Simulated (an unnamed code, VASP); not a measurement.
## Mg3CO3: VASP beside the unnamed code

Contents of INCAR:

```
SYSTEM = Mg3CO3
  PREC = Accurate
  ENCUT = 520
  EDIFF = 1E-6
  ISMEAR = 0
  SIGMA = 0.05
  LREAL = .FALSE.
  LASPH = .TRUE.
  NELM = 150
  ALGO = Normal
  ISIF = 2
  LWAVE = .FALSE.
  LCHARG = .FALSE.
  ISPIN = 2
  MAGMOM = 0 0 0 0 0 0 2
  LORBIT = 11
  LDIPOL = .TRUE.
  IDIPOL = 3
  DIPOL = 0.5 0.5 0.341
  GGA = PE
  NBANDS = 27
```

File KPOINTS:

```
regular mesh
0
G
  9 9 1
  0 0 0
```

The input POSCAR:

```
Mg3CO3
1.0
    3.0085896345      0.0000000000      0.0000000000
   -1.5042948172      2.6055150530      0.0000000000
    0.0000000000      0.0000000000     23.0789991983
O Mg C
3 3 1
Direct
    0.3333333333      0.6666666667      0.1733177408
    0.0000000000      0.0000000000      0.2797566348
    0.6666666667      0.3333333333      0.3878522578
    0.6666666667      0.3333333333      0.2265371878
    0.3333333333      0.6666666667      0.3281901435
    0.0000000000      0.0000000000      0.4367173425
    0.4444444444     -0.4444444444      0.5550067006
```

Input for the unnamed code:

```yaml
crystal:
  lattice:
    - [3.0085896345, 0.0, 0.0]
    - [-1.5042948172, 2.605515053, 0.0]
    - [0.0, 0.0, 23.0789991983]
  atoms:
    - { symbol: O, position: [0.3333333333, 0.6666666667, 0.1733177408] }
    - { symbol: Mg, position: [0.6666666667, 0.3333333333, 0.2265371878] }
    - { symbol: O, position: [0.0, 0.0, 0.2797566348] }
    - { symbol: Mg, position: [0.3333333333, 0.6666666667, 0.3281901435] }
    - { symbol: O, position: [0.6666666667, 0.3333333333, 0.3878522578] }
    - { symbol: Mg, position: [0.0, 0.0, 0.4367173425] }
    - { symbol: C, position: [0.4444444444, -0.4444444444, 0.5550067006], spin: 2.0 }
basis:
  ecutwfc: 420
kpoints:
  mp_grid: { grid: [9, 9, 1] }
hamiltonian:
  xc: pbe
  pseudopotentials: { kind: paw, paw: { folder: soft_1 } }
scf:
  occupations: { method: gaussian, width: 0.05 }
output:
  forces: true
  eigenvalues: true
  populations: true
magnetization:
  spin_polarized: true
efield:
  axis: 3
  dipole_correction: true
  ramp_width: 0.04
```

Alike in both runs: task single point; functional PBE; k mesh 9 × 9 × 1; occupations gaussian, width 0.05 eV; collinear spin.

|  | VASP | unnamed code |
| --- | --- | --- |
| version | VASP 6.6.1 | unnamed code |
| potentials or method | VASP PAW PBE potentials, release 64 (O, Mg, C) | scalar-relativistic, plane waves, PAW |
| plane-wave cutoff (eV) | 520 | 420 |
| valence electrons in the cell | 28 | 52 |

```tsv
	VASP	unnamed code	unnamed code less VASP
gap on the k mesh at the Fermi level (eV)	none	none	-
rms of the force components (eV/Å)	0.899	0.857	-0.0423
net moment per atom (μB)	0.11	0.23	+0.117
size of the moment on the site where the two differ most (μB)	0.00	0.76	+0.763
```

The net moments are unlike, so the other rows may belong to different states. Site moments also hang on the region over which each program counts them. A gap of «none» marks a metal or a gap that the smearing closes. VASP's potentials hold 28 valence electrons a cell and the unnamed code's 52, so a difference there can come from the potentials and not from the codes. The unnamed code's warnings: vacuum below fermi.

Cost of the runs:

|  | VASP | unnamed code |
| --- | --- | --- |
| wall time | not given | 16 s |
| run on | 1 core | 2 threads |
| processor | Intel Xeon Platinum 8488C (Sapphire Rapids) | AMD EPYC 9R45 (Zen 5) |
| launch command | `mpirun -np 1 vasp_std > vasp.out` | `dft run input.yaml --threads 2 --pin off --max-ram 6144MiB --backend cpu --events-out ev --progress --plain --runs-dir out` |

Each run was timed once on a host shared with other jobs, which can slow it. A run may also have computed things that aren't shown. The unnamed code was a development build.
